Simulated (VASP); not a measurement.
**AlAu: relaxation of the atoms with LDA**

The system is AlAu.

```xyz
2
Lattice="3.2239 0.0000 0.0000 0.0000 3.2239 0.0000 0.0000 0.0000 3.2239" Properties=species:S:1:pos:R:3 pbc="T T T"
Al    0.0300   -0.0300    0.0300
Au    1.6120    1.6120    1.6120
```

- Program: VASP 6.6.1
- Task: relaxation of the atoms
- Functional: LDA
- Potentials or basis: VASP PAW LDA potentials, release 64 (Al, Au)
- Cutoff: 520 eV
- k mesh: 5 × 5 × 5
- Occupations: methfessel-paxton, width 0.1 eV
- Spin: no spin polarisation
- Dipole correction: no
- Further INCAR settings: ALGO = Normal; EDIFF = 1e-06; IBRION = 2; EDIFFG = -0.01; NSW = 100

The energy gained by relaxing is 0.8 meV/atom. The ionic steps are 5 and the pressure after relaxing is -6.2 GPa. The band gap on the k mesh is zero (band 7 reaches 12.16 eV, above the bottom of band 8 at 8.93 eV).

Step by step:
```
step  energy change (eV)  largest force (eV/Å)  pressure (GPa)
   1              0.0000                0.0660           -6.09
   2             -0.0004                0.0568           -6.16
   3             -0.0013                0.0326           -6.21
   4             -0.0016                0.0142           -6.23
   5             -0.0017                0.0009           -6.23
```

Final structure:
```
CELL_PARAMETERS angstrom
3.22394 0.00000 0.00000
0.00000 3.22394 0.00000
0.00000 0.00000 3.22394
ATOMIC_POSITIONS crystal
Al 0.00464 0.99536 0.00464
Au 0.50466 0.49534 0.50466
```

Levels at points of the mesh, in eV from the Fermi level:
| k point | band 4 | band 5 | band 6 | band 7 | band 8 | band 9 | band 10 | band 11 |
| --- | --- | --- | --- | --- | --- | --- | --- | --- |
| (0.00, 0.00, 0.00) | -4.58 | -4.58 | -4.58 | 2.88 | 2.88 | 2.88 | 6.60 | 7.56 |

Wall time 16 s on 1 thread of AMD EPYC 7R13 Processor (Zen 3) (shared host), peak memory 0.1 GiB.

Caveat: the k points lie up to 0.39 Å⁻¹ apart; spin-orbit coupling is left out, which moves the levels of the heavy elements.
